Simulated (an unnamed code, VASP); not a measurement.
# GaN in VASP and in the unnamed code

```
CELL_PARAMETERS angstrom
3.15167 0.00000 0.00000
0.00000 5.13802 0.00000
0.00000 0.00000 19.63920
ATOMIC_POSITIONS crystal
Ga 0.00000 0.08370 0.42373
Ga 0.50000 0.55920 0.44405
Ga 0.50000 0.05920 0.55595
Ga 0.00000 0.58370 0.57627
N 0.00000 0.42941 0.40909
N 0.50000 0.92768 0.45235
N 0.50000 0.42769 0.54765
N 0.00000 0.92941 0.59091
```

Alike in both runs: task single point; functional LDA; k mesh 8 × 5 × 1; occupations fermi-dirac, width 0.02 eV; no spin polarisation.

|  | VASP | unnamed code |
| --- | --- | --- |
| version | VASP 6.6.1 | unnamed code |
| potentials or method | VASP PAW LDA potentials, release 64 (Ga_d, N), cutoff 520 eV | all-electron LAPW, scalar-relativistic |

The unnamed code gave:

| Property | Result |
| --- | --- |
| gap on the k mesh at the Fermi level (eV) | 2.01 |
| rms of the force components (eV/Å) | 0.008 |

Question: Estimate VASP's values.

Answer: gap on the k mesh at the Fermi level (eV): 2.00; rms of the force components (eV/Å): 0.026.

LDA's correlation is that of Perdew and Zunger in VASP and of Perdew and Wang (1992) in the unnamed code. The unnamed code ran all-electron here, and VASP with PAW potentials.

How long it took:

- unnamed code: 283 s of wall time on 3 threads of an Arm Neoverse V1, started by `dft run input.yaml --threads 3 --pin off --max-ram 8192MiB --backend cpu --events-out ev --progress --plain --runs-dir out`.

Each run was timed once on a host shared with other jobs, which can slow it. A run may also have computed things that aren't shown. The unnamed code was a development build. These times show the scale of the cost.
